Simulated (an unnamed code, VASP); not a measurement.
# TlO2 in VASP and in the unnamed code

```
Tl O
1.0
     4.93106    0.00000    0.00000
     0.00000    4.93106    0.00000
     0.00000    0.00000    3.50320
Tl O
2 4
Cartesian
  0.0000 0.0000 0.0000
  2.4655 2.4655 1.7516
  1.5191 1.5191 0.0000
  0.9464 3.9846 1.7516
  3.4119 3.4119 0.0000
  3.9846 0.9464 1.7516
```

Alike in both runs: functional r2SCAN; k mesh 8 × 8 × 12; occupations gaussian, width 0.1 eV; no spin polarisation.

The unnamed code relaxed the structure, and its values are those at the end. VASP's run is a single point on that final structure, the one shown.

```csv
,VASP,unnamed code
version,VASP 6.6.1,unnamed code
potentials or method,"VASP PAW PBE potentials, release 64 (Tl_d, O)","scalar-relativistic, plane waves, PAW"
plane-wave cutoff (eV),660,500
valence electrons in the cell,50,50
```

The unnamed code gave:

- gap on the k mesh at the Fermi level (eV): none
- pressure (GPa): 0.0

Task: Estimate VASP's values.

Result: gap on the k mesh at the Fermi level (eV): none; pressure (GPa): 0.4.

VASP's potentials were made for PBE, not for r2SCAN. A gap of «none» marks a metal or a gap that the smearing closes.

Neither program's run includes spin-orbit coupling.

Run times:

- unnamed code: 291 s of wall time on 1 thread of an Arm Neoverse V2, started by `dft run input.yaml --threads 1 --pin off --max-ram 2560MiB --backend cpu --events-out ev --progress --plain --runs-dir out`.

Each time is that of a single run on a shared host, so it is rough. The unnamed code's time covers its whole relaxation, of 7 steps. The unnamed code was a development build.
